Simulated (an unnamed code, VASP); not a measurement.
This is a calculation of SiC for the unnamed code.

Contents of input.yaml:

```yaml
crystal:
  lattice:
    - [3.0550512851, 0.0, 0.0]
    - [-1.5275256425, 2.6457520228, 0.0]
    - [0.0, 0.0, 10.0030562121]
  atoms:
    - { symbol: Si, position: [0.0, 0.0, 0.18789438] }
    - { symbol: Si, position: [0.0, 0.0, 0.68789438] }
    - { symbol: Si, position: [0.3333333333, 0.6666666667, 0.43784198] }
    - { symbol: Si, position: [0.6666666667, 0.3333333333, 0.93784198] }
    - { symbol: C, position: [0.0, 0.0, 0.00046005] }
    - { symbol: C, position: [0.0, 0.0, 0.50046005] }
    - { symbol: C, position: [0.3333333333, 0.6666666667, 0.24980259] }
    - { symbol: C, position: [0.6666666667, 0.3333333333, 0.74980259] }
hamiltonian:
  xc: { exchange: slater, correlation: vwn5 }
  pseudopotentials: { kind: paw }
kpoints:
  mp_grid: { grid: [10, 10, 3] }
scf:
  occupations: { method: fermi_dirac, width: 0.05 }
output:
  forces: true
  stress: true
  eigenvalues: true
```

Potentials or basis: unnamed-code PAW.

Command:

```sh
$ dft run input.yaml --threads 2 --pin off --max-ram 5120MiB --backend cpu --events-out ev --progress --plain --runs-dir out
```

Task: Translate it to VASP 6.6.1. Potentials there: VASP PAW PBE potentials, release 64 (Si, C_h).

Result: As run (the cutoff follows the program's own potentials):

The input INCAR:

```
ALGO = Normal
EDIFF = 1E-6
ENCUT = 1300
GGA = VW
GGA_COMPAT = False
ISIF = 2
ISMEAR = -1
LASPH = True
LCHARG = False
LREAL = False
LWAVE = False
NBANDS = 26
NELM = 120
PREC = Accurate
SIGMA = 0.05
```

The input KPOINTS:

```
k-points
0
Gamma
  10 10 3
```

Contents of POSCAR:

```
SiC
1.0
    3.0550512851      0.0000000000      0.0000000000
   -1.5275256425      2.6457520228      0.0000000000
    0.0000000000      0.0000000000     10.0030562121
Si C
4 4
Direct
    0.0000000000      0.0000000000      0.1878943800
    0.0000000000      0.0000000000      0.6878943800
    0.3333333333      0.6666666667      0.4378419800
    0.6666666667      0.3333333333      0.9378419800
    0.0000000000      0.0000000000      0.0004600500
    0.0000000000      0.0000000000      0.5004600500
    0.3333333333      0.6666666667      0.2498025900
    0.6666666667      0.3333333333      0.7498025900
```

Potentials or basis: VASP PAW PBE potentials, release 64 (Si, C_h).

Run with:

```bash
$ cat potpaw_PBE.64/Si/POTCAR potpaw_PBE.64/C_h/POTCAR > POTCAR
$ mpirun -np 1 vasp_std > vasp.out
```

Both were run:

|  | VASP | unnamed code | unnamed code less VASP |
| --- | --- | --- | --- |
| gap on the k mesh at the Fermi level (eV) | 2.18 | 2.18 | +0.002 |
| least direct gap on the mesh (eV) | 3.32 | 3.31 | -0.008 |
| pressure (GPa) | 1.8 | 0.6 | -1.24 |
| traceless stress, the component that is largest in VASP (GPa) | -0.08 | -0.08 | -0.005 |

VASP's potentials were made for PBE, not for SVWN5.

Noted on the unnamed code's run: odd divisions of the mesh miss points on the zone boundary, where band edges often lie, so the gap on the mesh can be too wide.

How long it took:

|  | unnamed code | VASP |
| --- | --- | --- |
| wall time | 2.5 s | not given |
| run on | 2 threads | 1 core |
| processor | Arm Neoverse V1 | Intel Xeon Platinum 8259CL (Skylake/Cascade Lake) |
| launch command | `dft run input.yaml --threads 2 --pin off --max-ram 5120MiB --backend cpu --events-out ev --progress --plain --runs-dir out` | `mpirun -np 1 vasp_std > vasp.out` |

Each run was timed once on a host shared with other jobs, which can slow it. A run may also have computed things that aren't shown. The unnamed code was a development build. These times show the scale of the cost.
